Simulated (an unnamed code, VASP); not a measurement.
# ScAlSbP3 in VASP and in the unnamed code

The input INCAR:

```
PREC = Accurate
ENCUT = 520
EDIFF = 1E-6
ISMEAR = 0
SIGMA = 0.1
LREAL = False
LASPH = True
NELM = 100
ALGO = Normal
ISIF = 2
LWAVE = False
LCHARG = False
GGA = PE
NBANDS = 26
```

File KPOINTS:

```
Automatic mesh
0
Gamma
  4 4 4
```

Contents of POSCAR:

```
ScAlSbP3
1.0
    6.1063220800      0.0000000000      0.0000000000
    0.0000000000      3.4088225000      3.3958240000
    0.0000000000     -3.4088225000      3.3958240000
Sc Al Sb P
1 1 1 3
Direct
    0.0000000000      0.0740423000      0.0740423000
    0.0000000000      0.7193271100      0.7193271100
    0.5000000000      0.1257656500      0.1257656500
    0.0000000000      0.5004923200      0.5004923200
    0.5000000000      0.0912904700      0.5042621800
    0.5000000000      0.5042621800      0.0912904700
```

Input for the unnamed code:

```yaml
crystal:
  lattice:
    - [6.10632208, 0.0, 0.0]
    - [0.0, 3.4088225, 3.395824]
    - [0.0, -3.4088225, 3.395824]
  atoms:
    - { symbol: Sc, position: [0.0, 0.0740423, 0.0740423] }
    - { symbol: Al, position: [0.0, 0.71932711, 0.71932711] }
    - { symbol: Sb, position: [0.5, 0.12576565, 0.12576565] }
    - { symbol: P, position: [0.0, 0.50049232, 0.50049232] }
    - { symbol: P, position: [0.5, 0.09129047, 0.50426218] }
    - { symbol: P, position: [0.5, 0.50426218, 0.09129047] }
basis:
  ecutwfc: 420
kpoints:
  mp_grid: { grid: [4, 4, 4] }
hamiltonian:
  xc: pbe
scf:
  occupations: { method: gaussian, width: 0.1 }
  lower_state_search: "off"
output:
  forces: true
  stress: true
  eigenvalues: true
```

Alike in both runs: task single point; functional PBE; k mesh 4 × 4 × 4; occupations gaussian, width 0.1 eV; no spin polarisation.

|  | VASP | unnamed code |
| --- | --- | --- |
| version | VASP 6.6.1 | unnamed code |
| potentials or method | VASP PAW PBE potentials, release 64 (Sc_sv, Al, Sb, P) | scalar-relativistic, plane waves, PAW |
| plane-wave cutoff (eV) | 520 | 420 |
| valence electrons in the cell | 34 | 44 |

```tsv
	VASP	unnamed code	unnamed code less VASP
gap on the k mesh at the Fermi level (eV)	none	none	-
rms of the force components (eV/Å)	17.884	17.572	-0.3120
```

Atom by atom the forces differ by 0.379 eV/Å (rms over components). A gap of «none» marks a metal or a gap that the smearing closes. The functional is the same, so the differences come from potentials, cutoffs and numerics. VASP's potentials hold 34 valence electrons a cell and the unnamed code's 44, so a difference there can come from the potentials and not from the codes.

Neither program's run includes spin-orbit coupling.

Cost of the runs:

- unnamed code: 4.8 s of wall time on 1 thread of an Intel Xeon 6975P-C (Granite Rapids), started by `dft run input.yaml --threads 1 --pin off --max-ram 2560MiB --backend cpu --events-out ev --progress --plain --runs-dir out`.

Each run was timed once on a shared host, so it is rough. A time includes anything else that the run computed. The unnamed code was a development build. These times show the scale of the cost.
